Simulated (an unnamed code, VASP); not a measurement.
# One calculation of MoS2, two programs

```
S Mo
1.0
     3.12900    0.00000    0.00000
    -1.56450    2.73165    0.00000
     0.00000    0.00000   32.26302
S Mo
2 1
Direct
  0.33348 0.66696 0.45129
  0.33348 0.66696 0.54871
  0.66637 0.33274 0.50000
```

Change from the starting cell: strain along x -0.008, then relaxed in part.

Alike in both runs: functional PBE; dispersion D3(BJ); k mesh 12 × 12 × 1; occupations gaussian, width 0.02 eV; no spin polarisation.

The unnamed code relaxed the structure, and its values are those at the end. VASP's run is a single point on that final structure, the one shown.

|  | VASP | unnamed code |
| --- | --- | --- |
| version | VASP 6.6.1 | unnamed code |
| potentials or method | VASP PAW PBE potentials, release 64 (S, Mo_sv) | scalar-relativistic, plane waves, PAW |
| plane-wave cutoff (eV) | 520 | 420 |
| valence electrons in the cell | 26 | 26 |

```csv
,VASP,unnamed code,unnamed code less VASP
gap on the k mesh at the Fermi level (eV),1.83,1.82,-0.004
least direct gap on the mesh (eV),1.83,1.82,-0.004
rms of the force components (eV/Å),0.006,0.001,-0.0052
```

The unnamed code's warnings: stress scf threshold loose.

Time and hardware:

|  | unnamed code | VASP |
| --- | --- | --- |
| wall time | 76 s | not given |
| run on | 1 thread | 1 core |
| processor | Intel Xeon Platinum 8375C (Ice Lake) | AMD EPYC 9R45 (Zen 5) |
| launch command | `dft run input.yaml --threads 1 --pin off --max-ram 2560MiB --backend cpu --events-out ev --progress --plain --runs-dir out` | `mpirun -np 1 vasp_std > vasp.out` |

Each time is that of a single run on a host shared with other jobs, which can slow it. The unnamed code's time covers its whole relaxation, of 4 steps. The unnamed code was a development build. These times show the scale of the cost.
